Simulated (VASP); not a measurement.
# Ti (Pm-3m) in VASP: a series of runs, part 2 of 2

VASP 6.6.1.

## Step 4: Relaxation of cell and atoms, PBE

This run uses another cell than the first one, of 21.95 Å³/atom, 1.163 times its volume.

INCAR reads:

```
PREC = Accurate
ENCUT = 600
EDIFF = 1E-7
ISMEAR = -1
SIGMA = 0.05
LREAL = F
LASPH = T
NELM = 60
ALGO = Normal
ISIF = 3
LWAVE = F
LCHARG = F
GGA = PE
IBRION = 2
NSW = 100
EDIFFG = -0.005
```

KPOINTS reads:

```
regular mesh
0
Gamma
  15 15 15
```

POSCAR reads:

```
Ti
1.0
    2.7997222600      0.0000000000      0.0000000000
    0.0000000000      2.7997222600      0.0000000000
    0.0000000000      0.0000000000      2.7997222600
Ti
1
Direct
    0.0000000000      0.0000000000      0.0000000000
```

Potentials or basis: VASP PAW PBE potentials, release 64 (Ti_sv).

Run with:

```bash
$ cat potpaw_PBE.64/Ti_sv/POTCAR > POTCAR
$ mpirun -np 1 vasp_std > vasp.out
```

OUTCAR:

```text
PREC = Accurate
   ENCUT = 600
   EDIFF = 1E-7
   ISMEAR = -1
   LREAL = F
   LASPH = T
   NELM = 60
   ISIF = 3
   GGA = PE
   IBRION = 2
   NSW = 100
   EDIFFG = -0.005

 ion  position               nearest neighbor table
   1  0.000  0.000  0.000-

  LATTYP: Found a simple cubic cell.
 ALAT       =     2.7997222600

  Lattice vectors:

 A1 = (   2.7997222600,   0.0000000000,   0.0000000000)
 A2 = (   0.0000000000,   2.7997222600,   0.0000000000)
 A3 = (   0.0000000000,   0.0000000000,   2.7997222600)

Analysis of symmetry for initial positions (statically):
=====================================================================
 Subroutine PRICEL returns:
 Original cell was already a primitive cell.

 Routine SETGRP: Setting up the symmetry group for a
 simple cubic supercell.

 Subroutine GETGRP returns: Found 48 space group operations
 (whereof 48 operations were pure point group operations)
 out of a pool of 48 trial point group operations.

The static configuration has the point symmetry O_h .

Analysis of symmetry for dynamics (positions and initial velocities):
=====================================================================
 Subroutine PRICEL returns:
 Original cell was already a primitive cell.

 Routine SETGRP: Setting up the symmetry group for a
 simple cubic supercell.

 Subroutine GETGRP returns: Found 48 space group operations
 (whereof 48 operations were pure point group operations)
 out of a pool of 48 trial point group operations.

The dynamic configuration has the point symmetry O_h .

 Subroutine INISYM returns: Found 48 space group operations
 (whereof 48 operations are pure point group operations),
 and found     1 'primitive' translations

----------------------------------------------------------------------------------------

                                     Primitive cell

  volume of cell :      21.9455

  direct lattice vectors                    reciprocal lattice vectors
     2.799722260  0.000000000  0.000000000     0.357178287  0.000000000  0.000000000
     0.000000000  2.799722260  0.000000000     0.000000000  0.357178287  0.000000000
     0.000000000  0.000000000  2.799722260     0.000000000  0.000000000  0.357178287

  length of vectors
     2.799722260  2.799722260  2.799722260     0.357178287  0.357178287  0.357178287

  position of ions in fractional coordinates (direct lattice)
     0.000000000  0.000000000  0.000000000

  ion indices of the primitive-cell ions
   primitive index   ion index
                 1           1

----------------------------------------------------------------------------------------

 KPOINTS: regular mesh

Automatic generation of k-mesh.
 Grid dimensions read from file:
 generate k-points for:   15   15   15

 Generating k-lattice:

  Cartesian coordinates                     Fractional coordinates (reciprocal lattice)
     0.023811886  0.000000000  0.000000000     0.066666667  0.000000000  0.000000000
     0.000000000  0.023811886  0.000000000     0.000000000  0.066666667  0.000000000
     0.000000000  0.000000000  0.023811886     0.000000000  0.000000000  0.066666667

  Length of vectors
     0.023811886  0.023811886  0.023811886
[... 51 lines left out ...]
   LASPH  =      T    aspherical Exc in radial PAW
   ENCUT  =  600.0 eV  44.10 Ry    6.64 a.u.   5.59  5.59  5.59*2*pi/ulx,y,z
   NELM   =     60;   NELMIN=  2; NELMDL= -5     # of ELM steps
   EDIFF  = 0.1E-06   stopping-criterion for ELM
   LREAL  =      F    real-space projection
   EDIFFG = -.5E-02   stopping-criterion for IOM
   NSW    =    100    number of steps for IOM
   IBRION =      2    ionic relax: 0-MD 1-quasi-New 2-CG
   NFREE  =      1    steps in history (QN), initial steepest desc. (CG)
   ISIF   =      3    stress and relaxation
   ISYM   =      2    0-nonsym 1-usesym 2-fastsym
   POTIM  = 0.5000    time-step for ionic-motion
   TEBEG  =    0.0;   TEEND  =   0.0 temperature during run
   PSTRESS=    0.0 pullay stress
   NELECT =      12.0000    total number of electrons
   NUPDOWN=      -1.0000    fix difference up-down
   EMIN   =  10.00;   EMAX   =-10.00  energy-range for DOS
   EFERMI =   0.00;   METHOD = LEGACY
   ISMEAR =    -1;   SIGMA  =   0.05  broadening in eV -4-tet -1-fermi 0-gaus
   EFERMI_NEDOS =   21; number of points for ismear=-14 and -15
   IALGO  =     38    algorithm
   IMIX   =      4    mixing-type and parameters
     AMIX     =   0.40;   BMIX     =  1.00
     AMIX_MAG =   1.60;   BMIX_MAG =  1.00
  volume/ion in A,a.u.               =      21.95       148.10
  Fermi-wavevector in a.u.,A,eV,Ry     =   1.338711  2.529798 24.383657  1.792148
  Thomas-Fermi vector in A             =   2.467160
   LORBIT       =      0    0 simple, 1 ext, 2 COOP (PROOUT), +10 PAW based schemes
   GGA     = PE    functional components
   LHFCALC =     F    Hartree Fock is set to
   AEXX    =    0.0000 exact exchange contribution
   IVDW    =     0    specifies the selected vdW correction
   LEPSILON=     F    determine dielectric tensor
   LRPA    =     F    only Hartree local field effects (RPA)
 conjugate gradient relaxation of ions
 non-spin polarized calculation
  energy-cutoff  :      600.00
  volume of cell :       21.95
 maximum number of plane-waves:       748
 NGX is ok and might be reduce to    24
   NGX = 11   NGY = 11   NGZ = 11

--------------------------------------- Ionic step        1  -------------------------------------------

 number of electron      11.9999996 magnetization

 Free energy of the ion-electron system (eV)
  ---------------------------------------------------
  ext. energy  EPLUGINS =         0.00000000
  ---------------------------------------------------
  free energy    TOTEN  =        -6.88135204 eV

  energy without entropy =       -6.86075750  energy(sigma->0) =       -6.87105477

------------------------ aborting loop because EDIFF is reached ----------------------------------------

  FORCE on cell =-STRESS in cart. coord.  units (eV):
  Direction    XX          YY          ZZ          XY          YZ          ZX
  --------------------------------------------------------------------------------------
  -------------------------------------------------------------------------------------
  Total       -1.3884541     -1.3884541     -1.3884541     -0.0000000     -0.0000000      0.0000000
  in kB     -101.3671549   -101.3671549   -101.3671549     -0.0000000     -0.0000000      0.0000000
  external PRESSURE =    -101.3671549 kB  Pullay stress =       0.0000000 kB
[... 86 lines left out ...]
  FREE ENERGIE OF THE ION-ELECTRON SYSTEM (eV)
  ---------------------------------------------------
  free  energy   TOTEN  =        -7.0092883921 eV

  energy  without entropy=       -6.9883831595  energy(sigma->0) =       -6.99883578

[... ionic steps 4 to 14 ...]

--------------------------------------- Ionic step       15  -------------------------------------------

 number of electron      11.9999996 magnetization

------------------------ aborting loop because EDIFF is reached ----------------------------------------
[... 65 lines left out ...]
--------------------------------------- Ionic step       17  -------------------------------------------

 number of electron      11.9999997 magnetization

 Free energy of the ion-electron system (eV)
  ---------------------------------------------------
  ext. energy  EPLUGINS =         0.00000000
  ---------------------------------------------------
  free energy    TOTEN  =        -7.00929033 eV

  energy without entropy =       -6.98837772  energy(sigma->0) =       -6.99883402

 E-fermi :   7.5332     XC(G=0): -11.1275

 val. band max:        7.5324351436   @ k =   0.3333   0.0000   0.0000
 cond. band min:       7.5366723080   @ k =   0.3333   0.0667   0.0000
 fundamental gap:      0.0042371644
 Fermi energy:         7.5332257443

 k-point     1 :       0.0000    0.0000    0.0000
  band No.  band energies     occupation
      1     -49.0161      2.00000
      2     -24.8028      2.00000
      3     -24.8028      2.00000
      4     -24.8028      2.00000
      5       1.8382      2.00000
      6       6.2667      2.00000
      7       6.2667      2.00000
      8      11.4617      0.00000
      9      11.4617      0.00000
     10      11.4617      0.00000
[... 287 lines left out ...]
 k-point    24 :       0.3333    0.2000    0.0000
  band No.  band energies     occupation
      1     -48.8817      2.00000
      2     -25.4178      2.00000
      3     -25.0376      2.00000
      4     -24.7198      2.00000
      5       4.9047      2.00000
      6       7.0289      1.99992
      7       8.0067      0.00015
      8       9.8406      0.00000
      9      10.1300      0.00000
     10      10.9594      0.00000

 [... further k-points ...]
[... 5 lines left out ...]
  --------------------------------------------------------------------------------------
  -------------------------------------------------------------------------------------
  Total        0.0024685      0.0024685      0.0024685      0.0000000     -0.0000000      0.0000000
  in kB        0.2152105      0.2152105      0.2152105      0.0000000     -0.0000000      0.0000000
  external PRESSURE =       0.2152105 kB  Pullay stress =       0.0000000 kB
[... 16 lines left out ...]
  FREE ENERGIE OF THE ION-ELECTRON SYSTEM (eV)
  ---------------------------------------------------
  free  energy   TOTEN  =        -7.0092903270 eV

  energy  without entropy=       -6.9883777183  energy(sigma->0) =       -6.99883402

 reached required accuracy - stopping structural energy minimisation
```

OSZICAR:

```text
N       E                     dE             d eps       ncg     rms          rms(c)
DAV:   1     0.850741891736E+02    0.85074E+02   -0.73606E+03  2400   0.150E+03
DAV:   2    -0.271057126191E+01   -0.87785E+02   -0.86232E+02  2446   0.322E+02
DAV:   3    -0.759812570825E+01   -0.48876E+01   -0.47112E+01  3610   0.791E+01
[... 126 lines left out ...]
DAV:   2    -0.700929063183E+01    0.86459E-04   -0.32277E-04  2622   0.254E-01    0.187E-02
DAV:   3    -0.700928757963E+01    0.30522E-05   -0.28298E-05  3330   0.415E-02    0.515E-03
DAV:   4    -0.700928898063E+01   -0.14010E-05   -0.41949E-06  3224   0.116E-02    0.400E-03
DAV:   5    -0.700929033558E+01   -0.13550E-05   -0.37527E-06  3460   0.110E-02    0.277E-03
DAV:   6    -0.700929032697E+01    0.86127E-08   -0.24373E-07  2370   0.570E-03
  17 F= -.70092903E+01 E0= -.69988340E+01  d E =-.324185E-04
```

CONTCAR:

```text
Ti
   1.00000000000000
     2.6389074497016889   -0.0000000000000000   -0.0000000000000000
    -0.0000000000000000    2.6389074497016889   -0.0000000000000000
     0.0000000000000000    0.0000000000000000    2.6389074497016884
  Ti
     1
Direct
     0.0000000000000000    0.0000000000000000    0.0000000000000000

  0.00000000E+00  0.00000000E+00  0.00000000E+00
```

Wall time 68 s (1 thread of Intel Xeon 6975P-C (Granite Rapids), shared host); peak memory 0.17 GiB.

Results:

| Quantity | Value |
| --- | --- |
| Free energy | -7.0093 eV |
| Relaxed volume | 18.38 Å³/atom |
| Relaxed cell | a = 2.639 Å, b = 2.639 Å, c = 2.639 Å, α = 90.00°, β = 90.00°, γ = 90.00° |
| Space group after relaxing (to 0.05 Å) | Pm-3m (No. 221) |
| Energy gained by relaxing | 127.9 meV/atom |
| Ionic steps | 17 |
| Pressure after relaxing | 0.0 GPa |
| Band gap on the k mesh | zero (band 6 reaches 8.19 eV, above the bottom of band 7 at 6.27 eV) |

The path:
```
step  energy change (eV)  largest force (eV/Å)  pressure (GPa)  volume (Å³)
   1              0.0000                0.0000          -10.14        21.95
   2             -0.1238                0.0000            2.47        17.82
   3             -0.1279                0.0000            0.06        18.37
   4             -0.1279                0.0000           -0.23        18.43
   5             -0.1279                0.0000           -0.23        18.43
   6             -0.1279                0.0000           -0.21        18.43
   7             -0.1279                0.0000           -0.21        18.43
   8             -0.1279                0.0000           -0.21        18.43
   9             -0.1279                0.0000           -0.21        18.43
  10             -0.1279                0.0000           -0.21        18.43
  11             -0.1279                0.0000           -0.21        18.43
  12             -0.1279                0.0000           -0.22        18.42
  13             -0.1279                0.0000           -0.18        18.42
  14             -0.1279                0.0000           -0.15        18.41
  15             -0.1279                0.0000           -0.09        18.40
  16             -0.1279                0.0000            0.05        18.36
  17             -0.1279                0.0000            0.02        18.38
```

Final structure:
```
Ti
1.0
     2.63891    0.00000    0.00000
     0.00000    2.63891    0.00000
     0.00000    0.00000    2.63891
Ti
1
Direct
  0.00000 0.00000 0.00000
```

Caveat: the volume moved by over 15 % at a fixed basis, so the end points are rough.

## Step 5: The runs side by side

| task | cell | cutoff (eV) | gap on the mesh (eV) | pressure (GPa) |
| --- | --- | --- | --- | --- |
| single point | a = 2.662 Å, 1 atom | 520 | none | -1.9 |
| single point | a = 2.684 Å, 1 atom | 520 | none | -3.5 |
| relaxation of cell and atoms | relaxed from a = 2.800 Å, 1 atom | 600 | none | 0.0 |

Alike in all rows: level PBE; potentials or basis VASP PAW PBE potentials, release 64 (Ti_sv); no spin polarisation; k mesh 15 × 15 × 15; smearing fermi-dirac 0.05 eV.

Caveats: the volume moved by over 15 % at a fixed basis, so the end points are rough (some runs).

Total energies depend on the potentials used, so only differences within one code and one set of settings carry meaning.
